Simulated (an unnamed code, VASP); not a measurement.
**One calculation of Be2NbP3, two programs**

Contents of INCAR:

```
PREC = Accurate
ENCUT = 600
EDIFF = 1E-7
ISMEAR = 0
SIGMA = 0.1
LREAL = False
LASPH = True
NELM = 200
ALGO = Normal
ISIF = 3
LWAVE = False
LCHARG = False
ISPIN = 2
MAGMOM = 0 0 2.04 0 0 0
LORBIT = 11
LMAXMIX = 4
GGA = PE
IBRION = 2
NSW = 100
EDIFFG = -0.01
GGA_COMPAT = False
NELMIN = 4
KPAR = 4
```

Contents of KPOINTS:

```
regular mesh
0
Gamma
  12 12 4
```

File POSCAR:

```
Be2NbP3
1.0
    4.1301525442      0.0000000000      0.0000000000
   -2.0650762721      3.5768170248      0.0000000000
    0.0000000000      0.0000000000      9.1128048773
Be Nb P
2 1 3
Direct
    0.0000000000      0.0000000000      0.2270786595
    0.0000000000      0.0000000000      0.7729213405
    0.0000000000      0.0000000000      0.5000000000
    0.3333333333      0.6666666667      0.0000000000
    0.6666666667      0.3333333333      0.0000000000
    0.0000000000      0.0000000000      0.0000000000
```

Input for the unnamed code:

```yaml
crystal:
  lattice:
    - [4.1301525442, 0.0, 0.0]
    - [-2.0650762721, 3.5768170248, 0.0]
    - [0.0, 0.0, 9.1128048773]
  atoms:
    - { symbol: Be, position: [0.0, 0.0, 0.2270786595] }
    - { symbol: Be, position: [0.0, 0.0, 0.7729213405] }
    - { symbol: Nb, position: [0.0, 0.0, 0.5], spin: 2.04 }
    - { symbol: P, position: [0.3333333333, 0.6666666667, 0.0] }
    - { symbol: P, position: [0.6666666667, 0.3333333333, 0.0] }
    - { symbol: P, position: [0.0, 0.0, 0.0] }
basis:
  ecutwfc: 420
kpoints:
  mp_grid: { grid: [12, 12, 4] }
hamiltonian:
  xc: pbe
scf:
  occupations: { method: gaussian, width: 0.1 }
output:
  forces: true
  stress: true
  eigenvalues: true
  populations: true
  write_density: true
  write_potential: true
  elf: true
  volumetric_format: npy
magnetization:
  spin_polarized: true
relax:
  adjacent_minimum: "off"
  f_tol: 0.01
  max_steps: 80
  cell: { stress_tol: 0.05 }
```

Alike in both runs: task relaxation of cell and atoms; functional PBE; k mesh 12 × 12 × 4; occupations gaussian, width 0.1 eV; collinear spin.

```csv
,VASP,unnamed code
version,VASP 6.6.1,unnamed code
potentials or method,"VASP PAW PBE potentials, release 64 (Be, Nb_sv, P)","scalar-relativistic, plane waves, PAW"
plane-wave cutoff (eV),600,420
valence electrons in the cell,32,32
```

```csv
,VASP,unnamed code,unnamed code less VASP
"gap on the k mesh at the Fermi level, each at its own relaxed structure (eV)",none,none,-
net moment per atom (μB),0.73,0.73,0.000
size of the moment on the site where the two differ most (μB),2.31,1.90,-0.405
relaxed volume (Å³/atom),24.14,24.18,+0.042
relaxed length of the cell vector where the two differ most in proportion (Å),4.294,4.299,+0.0041
```

Site moments also hang on the region over which each program counts them. A gap of «none» marks a metal or a gap that the smearing closes.

How long it took:

|  | unnamed code | VASP |
| --- | --- | --- |
| wall time | 88 s | not given |
| run on | 1 thread | 4 cores (one MPI rank each) |
| processor | Intel Xeon Platinum 8581C (Emerald Rapids) | Intel Xeon Platinum 8175M (Skylake/Cascade Lake) |
| launch command | `dft run input.yaml --threads 1 --pin off --max-ram 2560MiB --backend cpu --events-out ev --progress --plain --runs-dir out` | `mpirun -np 4 vasp_std > vasp.out` |

Each run was timed once on a shared host, so it is rough. The unnamed code's time covers its whole relaxation, of 6 steps. The unnamed code was a development build.
